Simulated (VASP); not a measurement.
**Bi: single point with LDA**

Bi:

```xyz
2
Lattice="0.0000 3.0743 3.0743 3.0743 0.0000 3.0743 3.0743 3.0743 0.0000" Properties=species:S:1:pos:R:3 pbc="T T T"
Bi   -0.7686   -0.7686   -0.7686
Bi    0.7686    0.7686    0.7686
```

This isn't the form of Bi at room conditions, which is rhombohedral.

```json
{
  "Program": "VASP 6.6.1",
  "Task": "single point",
  "Functional": "LDA",
  "Potentials or basis": "VASP PAW LDA potentials, release 64 (Bi_d)",
  "Cutoff": "500 eV",
  "k mesh": "11 × 11 × 11",
  "Occupations": "fermi-dirac, width 0.08 eV",
  "Spin": "no spin polarisation",
  "Dipole correction": "no",
  "Further INCAR settings": "ALGO = Normal; EDIFF = 1e-06; NBANDS = 22"
}
```

* Pressure: 39.0 GPa
* Band gap on the k mesh: zero (bands 15 and 16 overlap by 1.71 eV)

Levels at points of the mesh, in eV from the Fermi level:
```
           k point  band 12  band 13  band 14  band 15  band 16  band 17  band 18  band 19
(0.00, 0.00, 0.00)    -5.45    -1.77    -1.77    -1.77     0.72     0.72     0.72     2.95
```

Run time: 30 s on 1 thread of Intel Xeon 8481C, with other jobs on the host, peak memory 0.18 GiB.

Caveat: the cell stands under pressure; spin-orbit coupling is left out, which moves the levels of the heavy elements.
